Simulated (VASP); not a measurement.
Runs of VASP 6.6.1 on Na. The structure is that of space group P6/mmm (No. 191), or close to it. The cells are those of the table. This isn't the form of Na at room conditions, which is bcc.

| task | cell | k mesh | cutoff (eV) | gap on the mesh (eV) | pressure (GPa) |
| --- | --- | --- | --- | --- | --- |
| single point | a = 6.036, b = 6.036, c = 3.586 Å, angles 90.0, 90.0, 120.0°, 3 atoms | 7 × 7 × 10 | 520 | none | 0.0 |
| single point | a = 5.784, b = 5.784, c = 3.437 Å, angles 90.0, 90.0, 120.0°, 3 atoms | 7 × 7 × 10 | 520 | none | 1.1 |
| single point | a = 5.954, b = 5.954, c = 3.538 Å, angles 90.0, 90.0, 120.0°, 3 atoms | 7 × 7 × 10 | 520 | none | 0.3 |
| relaxation of cell and atoms | relaxed from a = 5.973, b = 5.973, c = 3.661 Å, angles 90.0, 90.0, 120.0°, 3 atoms | 6 × 6 × 9 | 600 | none | 0.0 |
| single point | a = 6.115, b = 6.115, c = 3.633 Å, angles 90.0, 90.0, 120.0°, 3 atoms | 7 × 7 × 10 | 520 | none | -0.3 |
| single point | a = 6.193, b = 6.193, c = 3.679 Å, angles 90.0, 90.0, 120.0°, 3 atoms | 7 × 7 × 10 | 520 | none | -0.5 |
| single point | a = 6.268, b = 6.268, c = 3.724 Å, angles 90.0, 90.0, 120.0°, 3 atoms | 7 × 7 × 10 | 520 | none | (b) |
| single point | a = 5.871, b = 5.871, c = 3.488 Å, angles 90.0, 90.0, 120.0°, 3 atoms | 7 × 7 × 10 | 520 | none | (a) |
| single point | a = 6.036, b = 6.036, c = 3.586 Å, angles 90.0, 90.0, 120.0°, 3 atoms | 6 × 6 × 9 | 520 | none | 0.0 |
| single point | a = 6.036, b = 6.036, c = 3.586 Å, angles 90.0, 90.0, 120.0°, 3 atoms | 8 × 8 × 12 | 520 | none | 0.0 |

Alike in all rows: level BLYP; potentials or basis VASP PAW PBE potentials, release 64 (Na_pv); no spin polarisation; smearing fermi-dirac 0.1 eV.

Problem. Fill in the values left out.

Solution. (a) 0.7; (b) -0.6.

Caveats: the PAW data sets were made with another functional, which shifts forces and pressure a little.

A gap of «none» marks levels without a gap at the run's occupations.

Wall-clock times with 3 atoms in the input: BLYP single point (9 runs), 34 to 68 s each; BLYP cell relaxation, 2.5 min. They ran on one MPI rank of Intel Xeon 8481C. Launch command: `mpirun -np 1 vasp_std > vasp.out`. This isn't a like-for-like benchmark. The hosts were shared with other jobs, which can slow a run.
